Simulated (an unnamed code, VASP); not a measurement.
**C5N: VASP beside the unnamed code**

File INCAR:

```
SYSTEM = C5N
  ALGO = Normal
  DIPOL = 0.5 0.5 0.319
  EDIFF = 1E-6
  ENCUT = 520
  GGA = PE
  IDIPOL = 3
  ISIF = 2
  ISMEAR = 0
  IVDW = 12
  LASPH = .True.
  LCHARG = .False.
  LDIPOL = .True.
  LREAL = .False.
  LWAVE = .False.
  NBANDS = 37
  NELM = 60
  PREC = Accurate
  SIGMA = 0.05
```

KPOINTS

```
k-points
0
Gamma
  8 7 1
  0 0 0
```

Contents of POSCAR:

```
C5N
1.0
    3.6473242087      0.0000000000      0.0000000000
   -1.6658829526      3.9310150920      0.0000000000
    0.0000000000      0.0000000000     23.1309581756
C N
10 2
Direct
    0.5001799340      0.3333933113      0.1729284178
    0.4998200660      0.6666066887      0.1729284178
    0.5001799340      0.8333933113      0.2262110668
    0.4998200660      0.1666066887      0.2262110668
    0.5000212336      0.3353169660      0.2794744906
    0.4999787664      0.6646830340      0.2794744906
    0.5001286265      0.8366480411      0.3329734377
    0.4998713735      0.1633519589      0.3329734377
    0.4997623706      0.3544335280      0.3817809063
    0.5002376294      0.6455664720      0.3817809063
    1.2497623706      0.3544335280      0.4985075883
    1.2497623706      0.3544335280      0.5460629032
```

Input for the unnamed code:

```yaml
crystal:
  lattice:
    - [3.6473242087, 0.0, 0.0]
    - [-1.6658829526, 3.931015092, 0.0]
    - [0.0, 0.0, 23.1309581756]
  atoms:
    - { symbol: C, position: [0.500179934, 0.3333933113, 0.1729284178] }
    - { symbol: C, position: [0.499820066, 0.6666066887, 0.1729284178] }
    - { symbol: C, position: [0.500179934, 0.8333933113, 0.2262110668] }
    - { symbol: C, position: [0.499820066, 0.1666066887, 0.2262110668] }
    - { symbol: C, position: [0.5000212336, 0.335316966, 0.2794744906] }
    - { symbol: C, position: [0.4999787664, 0.664683034, 0.2794744906] }
    - { symbol: C, position: [0.5001286265, 0.8366480411, 0.3329734377] }
    - { symbol: C, position: [0.4998713735, 0.1633519589, 0.3329734377] }
    - { symbol: C, position: [0.4997623706, 0.354433528, 0.3817809063] }
    - { symbol: C, position: [0.5002376294, 0.645566472, 0.3817809063] }
    - { symbol: "N", position: [1.2497623706, 0.354433528, 0.4985075883] }
    - { symbol: "N", position: [1.2497623706, 0.354433528, 0.5460629032] }
basis:
  ecutwfc: 420
kpoints:
  mp_grid: { grid: [8, 7, 1] }
hamiltonian:
  xc: pbe
  pseudopotentials: { kind: paw, paw: { folder: soft_1 } }
  dispersion: d3bj
scf:
  occupations: { method: gaussian, width: 0.05 }
output:
  forces: true
  eigenvalues: true
efield:
  axis: 3
  dipole_correction: true
  ramp_width: 0.04
```

Alike in both runs: task single point; functional PBE; dispersion D3(BJ); k mesh 8 × 7 × 1; occupations gaussian, width 0.05 eV; no spin polarisation.

|  | VASP | unnamed code |
| --- | --- | --- |
| version | VASP 6.6.1 | unnamed code |
| potentials or method | VASP PAW PBE potentials, release 64 (C, N) | scalar-relativistic, plane waves, PAW |
| plane-wave cutoff (eV) | 520 | 420 |
| valence electrons in the cell | 50 | 50 |

```csv
,VASP,unnamed code,unnamed code less VASP
gap on the k mesh at the Fermi level (eV),none,none,-
rms of the force components (eV/Å),1.692,1.633,-0.0593
```

Atom by atom the forces differ by 0.425 eV/Å (rms over components). A gap of «none» marks a metal or a gap that the smearing closes.

Noted on VASP's run: the standard files for N, O and F lose accuracy on very short bonds.

Run times:

|  | VASP | unnamed code |
| --- | --- | --- |
| wall time | not given | 23 s |
| run on | 1 core | 1 thread |
| processor | Intel Xeon 8259CL | Intel Xeon Platinum 8488C (Sapphire Rapids) |
| launch command | `mpirun -np 1 vasp_std > vasp.out` | `dft run input.yaml --threads 1 --pin off --max-ram 3072MiB --backend cpu --events-out ev --progress --plain --runs-dir out` |

Each time is that of a single run on a host shared with other jobs, which can slow it. A run may also have computed things that aren't shown. The unnamed code was a development build.
